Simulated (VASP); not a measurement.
Wanted: the native input for a VASP 6.6.1 run.

```
Task                   : single point
Functional             : PBE
Potentials or basis    : VASP PAW PBE potentials, release 64 (Be, Zn, Se)
Cutoff                 : 600 eV
k mesh                 : 12 × 12 × 4
Occupations            : gaussian, width 0.02 eV
Spin                   : collinear spin
Starting moments       : [0.2, 0.2, 0.2, 0.2, 0.2, 0.2] μB
Dipole correction      : no
Further INCAR settings : ALGO = Normal; EDIFF = 1e-06; NBANDS = 35
```

The structure of BeZn2Se3 lies in POSCAR:

```
BeZn2Se3
1.0
    3.9245382981      0.0000000000      0.0000000000
   -1.9622691491      3.3987498643      0.0000000000
    0.0000000000      0.0000000000      9.6545337845
Be Zn Se
1 2 3
Direct
    0.6666666667      0.3333333333      0.3346756242
    0.0000000000      0.0000000000      0.0095152346
    0.3333333333      0.6666666667      0.6596688621
    0.3333333333      0.6666666667      0.9146968635
    0.6666666667      0.3333333333      0.5656185104
    0.0000000000      0.0000000000      0.2658249052
```

These files were run (other wordings do the same):

INCAR

```
  PREC = Accurate
  ENCUT = 600
  EDIFF = 1E-6
  ISMEAR = 0
  SIGMA = 0.02
  LREAL = False
  LASPH = True
  NELM = 200
  ALGO = Normal
  ISIF = 2
  LWAVE = False
  LCHARG = True
  ISPIN = 2
  MAGMOM = 0.2 0.2 0.2 0.2 0.2 0.2
  LORBIT = 11
  GGA = PE
  LELF = True
  LVHAR = True
  NBANDS = 35
  GGA_COMPAT = False
```

KPOINTS

```
Automatic mesh
0
Gamma
  12 12 4
```

Potentials or basis: VASP PAW PBE potentials, release 64 (Be, Zn, Se).

Launch:

```sh
$ cat potpaw_PBE.64/Be/POTCAR potpaw_PBE.64/Zn/POTCAR potpaw_PBE.64/Se/POTCAR > POTCAR
$ mpirun -np 1 vasp_std > vasp.out
```

Results of the run:

```
Pressure                                              : 0.2 GPa
Largest force                                         : 0.015 eV/Å
Band gap on the k mesh                                : 1.76 eV
Net moment                                            : 0.00 μB per cell
Valence electrons inside the program's atomic spheres : Be 0.85; Zn 10.78; Se 3.90, 3.92, 3.88
```

Wall time 24 min on 1 thread of Intel Xeon 8259CL, on a shared host, peak memory 0.73 GiB.
